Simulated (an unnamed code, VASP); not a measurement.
**Hf2BCl6: VASP beside the unnamed code**

INCAR

```
SYSTEM = Hf2BCl6
ALGO = Normal
EDIFF = 1E-6
EDIFFG = -0.04
ENCUT = 600
GGA = PE
IBRION = 2
ISIF = 3
ISMEAR = 0
LASPH = .TRUE.
LCHARG = .FALSE.
LREAL = .FALSE.
LWAVE = .FALSE.
NELM = 80
NSW = 90
PREC = Accurate
SIGMA = 0.1
```

Contents of KPOINTS:

```
k-points
0
G
  4 4 4
  0 0 0
```

The input POSCAR:

```
Hf2BCl6
1.0
    0.0000000000      3.9648979200      3.9648979200
    3.9648979200      0.0000000000      3.9648979200
    3.9648979200      3.9648979200      0.0000000000
Hf B Cl
2 1 6
Direct
    0.2500000000      0.2500000000      0.2500000000
    0.7500000000      0.7500000000      0.7500000000
    0.0000000000      0.0000000000      0.0000000000
    0.7500000000      0.2500000000      0.2500000000
    0.2500000000      0.7500000000      0.7500000000
    0.2500000000      0.7500000000      0.2500000000
    0.7500000000      0.2500000000      0.7500000000
    0.2500000000      0.2500000000      0.7500000000
    0.7500000000      0.7500000000      0.2500000000
```

Input for the unnamed code:

```yaml
crystal:
  lattice:
    - [0.0, 3.96489792, 3.96489792]
    - [3.96489792, 0.0, 3.96489792]
    - [3.96489792, 3.96489792, 0.0]
  atoms:
    - { symbol: Hf, position: [0.25, 0.25, 0.25] }
    - { symbol: Hf, position: [0.75, 0.75, 0.75] }
    - { symbol: B, position: [0.0, 0.0, 0.0] }
    - { symbol: Cl, position: [0.75, 0.25, 0.25] }
    - { symbol: Cl, position: [0.25, 0.75, 0.75] }
    - { symbol: Cl, position: [0.25, 0.75, 0.25] }
    - { symbol: Cl, position: [0.75, 0.25, 0.75] }
    - { symbol: Cl, position: [0.25, 0.25, 0.75] }
    - { symbol: Cl, position: [0.75, 0.75, 0.25] }
basis:
  ecutwfc: 420
kpoints:
  mp_grid: { grid: [4, 4, 4] }
hamiltonian:
  xc: pbe
scf:
  occupations: { method: gaussian, width: 0.1 }
  lower_state_search: "off"
output:
  forces: true
  stress: true
  eigenvalues: true
relax:
  adjacent_minimum: "off"
  f_tol: 0.04
  max_steps: 70
  cell: { stress_tol: 0.4 }
```

Change from the starting cell: ordered vacancies on the cation sites of perovskite (Fm-3m, No. 225).

Alike in both runs: task relaxation of cell and atoms; functional PBE; k mesh 4 × 4 × 4; occupations gaussian, width 0.1 eV; no spin polarisation.

|  | VASP | unnamed code |
| --- | --- | --- |
| version | VASP 6.6.1 | unnamed code |
| potentials or method | VASP PAW PBE potentials, release 64 (Hf_pv, B, Cl) | scalar-relativistic, plane waves, PAW |
| plane-wave cutoff (eV) | 600 | 420 |
| valence electrons in the cell | 65 | 97 |

```csv
,VASP,unnamed code,unnamed code less VASP
"gap on the k mesh at the Fermi level, each at its own relaxed structure (eV)",none,none,-
relaxed volume (Å³/atom),17.78,17.86,+0.082
relaxed length of the cell vector where the two differ most in proportion (Å),6.094,6.103,+0.0093
```

A gap of «none» marks a metal or a gap that the smearing closes. VASP's potentials hold 65 valence electrons a cell and the unnamed code's 97, so a difference there can come from the potentials and not from the codes.

Neither program's run includes spin-orbit coupling. Noted on VASP's run: the volume moved by over 15 %.

Time and hardware:

- unnamed code: 65 s of wall time on 1 thread of an Arm Neoverse N1, started by `dft run input.yaml --threads 1 --pin off --max-ram 2048MiB --backend cpu --events-out ev --progress --plain --runs-dir out`.

Each time is that of a single run on a host shared with other jobs, which can slow it. The unnamed code's time covers its whole relaxation, of 7 steps. The unnamed code was a development build.
